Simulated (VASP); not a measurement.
# GaWSeSN (an interface model) in VASP: single point with PBEsol+D3(BJ)

Aim: the single point of GaWSeSN (an interface model) with PBEsol+D3(BJ).

Program: VASP 6.6.1. These are calculated values, not measurements. Logs are shortened: lines on timing, memory, paths and dates and some standing lists are left out, and cuts for length are marked.

## 1. The cell of the first run

The cell holds layers of an interface, 5 atoms: a = 3.180 Å, b = 3.180 Å, c = 21.400 Å, α = 90.00°, β = 90.00°, γ = 120.00°.

## 2. Single point, PBEsol+D3(BJ)

Input file INCAR:

```
SYSTEM = GaWSeSN
ALGO     = Normal         ! electronic algorithm
DIPOL    = 0.5 0.5 0.514
EDIFF    = 1E-6           ! SCF threshold, eV
ENCUT    = 520            ! plane-wave cutoff, eV
GGA      = PS             ! functional
GGA_COMPAT= .FALSE.      
IDIPOL   = 3            
ISIF     = 2              ! what is computed and relaxed
ISMEAR   = 0              ! smearing method
IVDW     = 12             ! dispersion correction
LASPH    = .TRUE.         ! aspherical terms in the spheres
LCHARG   = .FALSE.        ! write CHGCAR
LDIPOL   = .TRUE.       
LREAL    = .FALSE.        ! projectors in reciprocal space
LWAVE    = .FALSE.        ! write WAVECAR
NBANDS   = 30             ! bands
NELM     = 120            ! most SCF steps
NELMDL   = -8           
PREC     = Accurate       ! precision mode
SIGMA    = 0.04           ! smearing width, eV
```

Input file KPOINTS:

```
k-points
0
G
  12 12 1
  0 0 0
```

Input file POSCAR:

```
GaWSeSN
1.0
    3.1800180724      0.0000000000      0.0000000000
   -1.5900090362      2.7539764352      0.0000000000
    0.0000000000      0.0000000000     21.4000000000
S W Se Ga N
1 1 1 1 1
Direct
    0.6666666667      0.3333333333      0.3438112354
    0.3333333333      0.6666666667      0.4157901269
    0.6666666667      0.3333333333      0.4958768650
    0.3333333333      0.6666666667      0.6574713852
    0.6666666667      0.3333333333      0.6585457147
```

Potentials or basis: VASP PAW PBE potentials, release 64 (S, W_sv, Se, Ga_d, N).

Run with:

```sh
$ cat potpaw_PBE.64/S/POTCAR potpaw_PBE.64/W_sv/POTCAR potpaw_PBE.64/Se/POTCAR potpaw_PBE.64/Ga_d/POTCAR potpaw_PBE.64/N/POTCAR > POTCAR
$ mpirun -np 1 vasp_std > vasp.out
```

OUTCAR:

```text
SYSTEM = GaWSeSN
   EDIFF = 1E-6
   ENCUT = 520
   GGA = PS
   ISIF = 2
   ISMEAR = 0
   IVDW = 12
   LASPH = .TRUE.
   LREAL = .FALSE.
   NELM = 120
   NELMDL = -8
   PREC = Accurate
 IVDW          = 12

 ion  position               nearest neighbor table
   1  0.667  0.333  0.344-   2 2.40   2 2.40   2 2.40
   2  0.333  0.667  0.416-   1 2.40   1 2.40   1 2.40   3 2.51   3 2.51   3 2.51
   3  0.667  0.333  0.496-   2 2.51   2 2.51   2 2.51
   4  0.333  0.667  0.657-   5 1.84   5 1.84   5 1.84
   5  0.667  0.333  0.659-   4 1.84   4 1.84   4 1.84

  LATTYP: Found a hexagonal cell.
 ALAT       =     3.1800180724
 C/A-ratio  =     6.7295215036

  Lattice vectors:

 A1 = (   3.1800180724,   0.0000000000,   0.0000000000)
 A2 = (  -1.5900090362,   2.7539764352,   0.0000000000)
 A3 = (   0.0000000000,   0.0000000000,  21.4000000000)

Analysis of symmetry for initial positions (statically):
=====================================================================
 Subroutine PRICEL returns:
 Original cell was already a primitive cell.

 Routine SETGRP: Setting up the symmetry group for a
 hexagonal supercell.

 Subroutine GETGRP returns: Found  6 space group operations
 (whereof  6 operations were pure point group operations)
 out of a pool of 24 trial point group operations.

The static configuration has the point symmetry C_3v.

Analysis of symmetry for dynamics (positions and initial velocities):
=====================================================================
 Subroutine PRICEL returns:
 Original cell was already a primitive cell.

 Routine SETGRP: Setting up the symmetry group for a
 hexagonal supercell.

 Subroutine GETGRP returns: Found  6 space group operations
 (whereof  6 operations were pure point group operations)
 out of a pool of 24 trial point group operations.

The dynamic configuration has the point symmetry C_3v.

 Subroutine INISYM returns: Found  6 space group operations
 (whereof  6 operations are pure point group operations),
 and found     1 'primitive' translations

----------------------------------------------------------------------------------------

                                     Primitive cell

  volume of cell :     187.4147

  direct lattice vectors                    reciprocal lattice vectors
     3.180018072  0.000000000  0.000000000     0.314463622  0.181555657  0.000000000
    -1.590009036  2.753976435  0.000000000     0.000000000  0.363111313  0.000000000
     0.000000000  0.000000000 21.400000000     0.000000000  0.000000000  0.046728972

  length of vectors
     3.180018072  3.180018072 21.400000000     0.363111313  0.363111313  0.046728972

  position of ions in fractional coordinates (direct lattice)
     0.666666667  0.333333333  0.343811235
     0.333333333  0.666666667  0.415790127
     0.666666667  0.333333333  0.495876865
     0.333333333  0.666666667  0.657471385
     0.666666667  0.333333333  0.658545715

  ion indices of the primitive-cell ions
   primitive index   ion index
                 1           1
                 2           2
                 3           3
                 4           4
                 5           5

----------------------------------------------------------------------------------------

 KPOINTS: k-points

Automatic generation of k-mesh.
 Grid dimensions read from file:
 generate k-points for:   12   12    1

 Generating k-lattice:

  Cartesian coordinates                     Fractional coordinates (reciprocal lattice)
     0.026205302  0.015129638  0.000000000     0.083333333  0.000000000  0.000000000
     0.000000000  0.030259276  0.000000000     0.000000000  0.083333333  0.000000000
     0.000000000  0.000000000  0.046728972     0.000000000  0.000000000  1.000000000

  Length of vectors
     0.030259276  0.030259276  0.046728972

  Shift w.r.t. Gamma in fractional coordinates (k-lattice)
     0.000000000  0.000000000  0.000000000

 Subroutine IBZKPT returns following result:
 ===========================================

 Found     19 irreducible k-points:

 Following reciprocal coordinates:
            Coordinates               Weight
  0.000000  0.000000  0.000000      1.000000
  0.083333  0.000000  0.000000      6.000000
  0.166667  0.000000  0.000000      6.000000
  0.250000 -0.000000  0.000000      6.000000
  0.333333  0.000000  0.000000      6.000000
  0.416667 -0.000000  0.000000      6.000000
[... 11 lines left out ...]
  0.333333  0.250000  0.000000     12.000000
  0.333333  0.333333  0.000000      2.000000
   k-points           NKPTS =     19   k-points in BZ     NKDIM =     19   number of bands    NBANDS=     30
   number of dos      NEDOS =    301   number of ions     NIONS =      5
   total plane-waves  NPLWV =  92160
   dimension x,y,z NGX =    24 NGY =   24 NGZ =  160
   dimension x,y,z NGXF=    48 NGYF=   48 NGZF=  320
   ions per type =               1   1   1   1   1
   NGX,Y,Z   is equivalent  to a cutoff of  12.55, 12.55, 12.43 a.u.
   NGXF,Y,Z  is equivalent  to a cutoff of  25.09, 25.09, 24.86 a.u.
 SYSTEM =  GaWSeSN
   PREC   = accura    normal or accurate (medium, high low for compatibility)
   ISTART =      0    job   : 0-new  1-cont  2-samecut
   ICHARG =      2    charge: 1-file 2-atom 10-const
   ISPIN  =      1    spin polarized calculation?
   LNONCOLLINEAR =      F non collinear calculations
   LSORBIT =      F    spin-orbit coupling
   LASPH  =      T    aspherical Exc in radial PAW
   ENCUT  =  520.0 eV  38.22 Ry    6.18 a.u.   5.91  5.91 39.79*2*pi/ulx,y,z
   NELM   =    120;   NELMIN=  2; NELMDL= -8     # of ELM steps
   EDIFF  = 0.1E-05   stopping-criterion for ELM
   LREAL  =      F    real-space projection
   EDIFFG = 0.1E-04   stopping-criterion for IOM
   NSW    =      0    number of steps for IOM
   IBRION =     -1    ionic relax: 0-MD 1-quasi-New 2-CG
   NFREE  =      0    steps in history (QN), initial steepest desc. (CG)
   ISIF   =      2    stress and relaxation
   ISYM   =      2    0-nonsym 1-usesym 2-fastsym
   POTIM  = 0.5000    time-step for ionic-motion
   TEBEG  =    0.0;   TEEND  =   0.0 temperature during run
   PSTRESS=    0.0 pullay stress
   NELECT =      44.0000    total number of electrons
   NUPDOWN=      -1.0000    fix difference up-down
   EMIN   =  10.00;   EMAX   =-10.00  energy-range for DOS
   EFERMI =   0.00;   METHOD = LEGACY
   ISMEAR =     0;   SIGMA  =   0.04  broadening in eV -4-tet -1-fermi 0-gaus
   EFERMI_NEDOS =   21; number of points for ismear=-14 and -15
   IALGO  =     38    algorithm
   IMIX   =      4    mixing-type and parameters
     AMIX     =   0.40;   BMIX     =  1.00
     AMIX_MAG =   1.60;   BMIX_MAG =  1.00
  volume/ion in A,a.u.               =      37.48       252.95
  Fermi-wavevector in a.u.,A,eV,Ry     =   1.009930  1.908491 13.877374  1.019958
  Thomas-Fermi vector in A             =   2.142888
   LORBIT       =      0    0 simple, 1 ext, 2 COOP (PROOUT), +10 PAW based schemes
   GGA     = PS    functional components
   LHFCALC =     F    Hartree Fock is set to
   AEXX    =    0.0000 exact exchange contribution
   IVDW    =    12    specifies the selected vdW correction
   LEPSILON=     F    determine dielectric tensor
   LRPA    =     F    only Hartree local field effects (RPA)
 non-spin polarized calculation
 Gauss-broadening in eV      SIGMA  =   0.04
  energy-cutoff  :      520.00
  volume of cell :      187.41
 maximum number of plane-waves:      5079
 NGX is ok and might be reduce to    24
   NGX = 11   NGY = 11   NGZ = 79

 dipolmoment           0.000000      0.000000      0.003053 electrons x Angstroem

 number of electron      44.0000001 magnetization

 dipolmoment           0.000000      0.000000     -0.037768 electrons x Angstroem

 Free energy of the ion-electron system (eV)
  ---------------------------------------------------
  ext. energy  EPLUGINS =         0.00000000
  ---------------------------------------------------
  free energy    TOTEN  =       -36.45918952 eV

  energy without entropy =      -36.45918952  energy(sigma->0) =      -36.45918952

 E-fermi :  -0.3092     XC(G=0):  -5.3950

 val. band max:       -0.5271954338   @ k =   0.3333   0.3333   0.0000
 cond. band min:       1.2509804942   @ k =   0.1667   0.1667   0.0000
 fundamental gap:      1.7781759279
 Fermi energy:        -0.3091831054

 k-point     1 :       0.0000    0.0000    0.0000
  band No.  band energies     occupation
      1     -74.3712      2.00000
      2     -38.6721      2.00000
      3     -38.4621      2.00000
      4     -38.4621      2.00000
      5     -16.4021      2.00000
      6     -15.5489      2.00000
[... 22 lines left out ...]
     29       4.6855      0.00000
     30       5.1512      0.00000

 k-point     2 :       0.0833    0.0000    0.0000
  band No.  band energies     occupation
      1     -74.3701      2.00000
      2     -38.6677      2.00000
      3     -38.4853      2.00000
      4     -38.4674      2.00000
      5     -16.3444      2.00000
      6     -15.4312      2.00000
[... 22 lines left out ...]
     29       4.9585      0.00000
     30       5.5488      0.00000

 k-point     3 :       0.1667    0.0000    0.0000
  band No.  band energies     occupation
      1     -74.3669      2.00000
      2     -38.6560      2.00000
      3     -38.5482      2.00000
      4     -38.4821      2.00000
      5     -16.1906      2.00000
      6     -15.0938      2.00000
[... 22 lines left out ...]
     29       5.3736      0.00000
     30       5.8408      0.00000

 k-point     4 :       0.2500   -0.0000    0.0000
  band No.  band energies     occupation
      1     -74.3627      2.00000
      2     -38.6399      2.00000
      3     -38.6331      2.00000
      4     -38.5021      2.00000
      5     -15.9955      2.00000
      6     -14.5852      2.00000
[... 22 lines left out ...]
     29       5.8881      0.00000
     30       6.1494      0.00000

 k-point     5 :       0.3333    0.0000    0.0000
  band No.  band energies     occupation
      1     -74.3584      2.00000
      2     -38.7169      2.00000
      3     -38.6236      2.00000
      4     -38.5220      2.00000
      5     -15.8278      2.00000
      6     -14.2842      2.00000
[... 22 lines left out ...]
     29       6.0407      0.00000
     30       6.4709      0.00000
[... 361 lines left out ...]
     29       5.7199      0.00000
     30       7.5332      0.00000

 k-point    17 :       0.2500    0.2500    0.0000
  band No.  band energies     occupation
      1     -74.3541      2.00000
      2     -38.7373      2.00000
      3     -38.6074      2.00000
      4     -38.6060      2.00000
      5     -15.6687      2.00000
      6     -14.2947      2.00000
[... 22 lines left out ...]
     29       6.5237      0.00000
     30       7.3353      0.00000

 k-point    18 :       0.3333    0.2500    0.0000
  band No.  band energies     occupation
      1     -74.3526      2.00000
      2     -38.7413      2.00000
      3     -38.6400      2.00000
      4     -38.6014      2.00000
      5     -15.6192      2.00000
      6     -14.2811      2.00000
[... 22 lines left out ...]
     29       6.3682      0.00000
     30       7.0267      0.00000

 k-point    19 :       0.3333    0.3333    0.0000
  band No.  band energies     occupation
      1     -74.3520      2.00000
      2     -38.7143      2.00000
      3     -38.6811      2.00000
      4     -38.5993      2.00000
      5     -15.5982      2.00000
      6     -14.2827      2.00000
[... 22 lines left out ...]
     29       6.2009      0.00000
     30       6.8540      0.00000

------------------------ aborting loop because EDIFF is reached ----------------------------------------

 vacuum level on the upper side and lower side of the slab       (xc-potential included)        -0.387         0.373

 Edisp (eV)   -1.21425

 E8    (eV) :    -0.8170

  FORCE on cell =-STRESS in cart. coord.  units (eV):
  Direction    XX          YY          ZZ          XY          YZ          ZX
  --------------------------------------------------------------------------------------
  -------------------------------------------------------------------------------------
  Total      -0.23612    -0.23612     0.10569    -0.00000     0.00000     0.00000
  in kB      -2.01859    -2.01859     0.90351    -0.00000     0.00000     0.00000
  external pressure =       -1.04 kB  Pullay stress =        0.00 kB

 VOLUME and BASIS-vectors are now :
 -----------------------------------------------------------------------------
  energy-cutoff  :      520.00
  volume of cell :      187.41
      direct lattice vectors                 reciprocal lattice vectors
     3.180018072  0.000000000  0.000000000     0.314463622  0.181555657  0.000000000
    -1.590009036  2.753976435  0.000000000     0.000000000  0.363111313  0.000000000
     0.000000000  0.000000000 21.400000000     0.000000000  0.000000000  0.046728972

 POSITION                                       TOTAL-FORCE (eV/Angst)
 -----------------------------------------------------------------------------------
      1.59001      0.91799      7.35756        -0.000000      0.000000     -0.023430
     -0.00000      1.83598      8.89791        -0.000000      0.000000     -0.042312
      1.59001      0.91799     10.61176        -0.000000      0.000000      0.064089
     -0.00000      1.83598     14.06989        -0.000000      0.000000      0.003669
      1.59001      0.91799     14.09288         0.000000     -0.000000     -0.002016
 -----------------------------------------------------------------------------------
    total drift:                                0.000006     -0.000002     -0.000114

  FREE ENERGIE OF THE ION-ELECTRON SYSTEM (eV)
  ---------------------------------------------------
  free  energy   TOTEN  =       -37.6734367457 eV

  energy  without entropy=      -37.6734367457  energy(sigma->0) =      -37.67343675

 vacuum level on the upper side and lower side of the slab         4.461         5.240
```

Run time: 4.7 min. Hardware: 1 thread of Intel Xeon 8481C, shared host; peak memory 0.39 GiB.

What came out:

* Free energy: -37.6734 eV
* Largest force: 0.064 eV/Å
* Band gap on the k mesh: 1.78 eV (least direct gap 1.96 eV)
* Dispersion energy per atom: -0.243 eV

Forces on the atoms (eV/Å):
```
S    0.000  0.000 -0.023
W    0.000  0.000 -0.042
Se   0.000  0.000  0.064
Ga   0.000  0.000  0.004
N    0.000  0.000 -0.002
```

Levels at points of the mesh, in eV from the valence-band top:
```csv
k point,band 18,band 19,band 20,band 21,band 22,band 23,band 24,band 25,band 26,band 27
"(0.00, 0.00, 0.00)",-1.15,-1.15,-0.75,-0.75,-0.21,2.12,3.11,3.11,3.39,3.39
"(0.50, 0.00, 0.00)",-2.63,-2.34,-1.05,-0.86,-0.69,2.89,2.93,3.72,4.43,4.77
```

Caveat: the PAW data sets were made with another functional, which shifts forces and pressure a little; spin-orbit coupling is left out, which moves the levels of the heavy elements.
